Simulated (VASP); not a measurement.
The system is Ta.

```
Ta
1.0
    -1.65128    1.65128    1.65128
     1.65128   -1.65128    1.65128
     1.65128    1.65128   -1.65128
Ta
1
Direct
  0.00000 0.00000 0.00000
```

- Program: VASP 6.6.1
- Task: relaxation of cell and atoms
- Functional: PBEsol
- Potentials or basis: VASP PAW PBE potentials, release 64 (Ta_pv)
- Cutoff: 500 eV
- k mesh: 14 × 14 × 14
- Occupations: fermi-dirac, width 0.1 eV
- Spin: no spin polarisation

At the start: pressure -3.6 GPa; volume 18.01 Å³/atom.

How do energy, volume and symmetry change on relaxing?

Over 3 steps the energy falls by 3.6 meV/atom and the volume is 17.70 Å³/atom (-1.7 %); space group Im-3m (No. 229, to 0.1 Å) before and after.

The path:
```
step  energy change (eV)  largest force (eV/Å)  pressure (GPa)  volume (Å³)
   1              0.0000                0.0000           -3.61        18.01
   2              0.0174                0.0000            9.63        16.97
   3             -0.0036                0.0000           -0.05        17.70
```

Final structure:
```
Ta
1.0
    -1.64178    1.64178    1.64178
     1.64178   -1.64178    1.64178
     1.64178    1.64178   -1.64178
Ta
1
Direct
  0.00000 0.00000 0.00000
```

Caveat: the PAW data sets were made with another functional, which shifts forces and pressure a little.

Run time: the PBEsol cell relaxation behind this needed 28 s (wall time) on one MPI rank of Intel Xeon 8481C. The command was `mpirun -np 1 vasp_std > vasp.out`. The host was shared with other jobs.
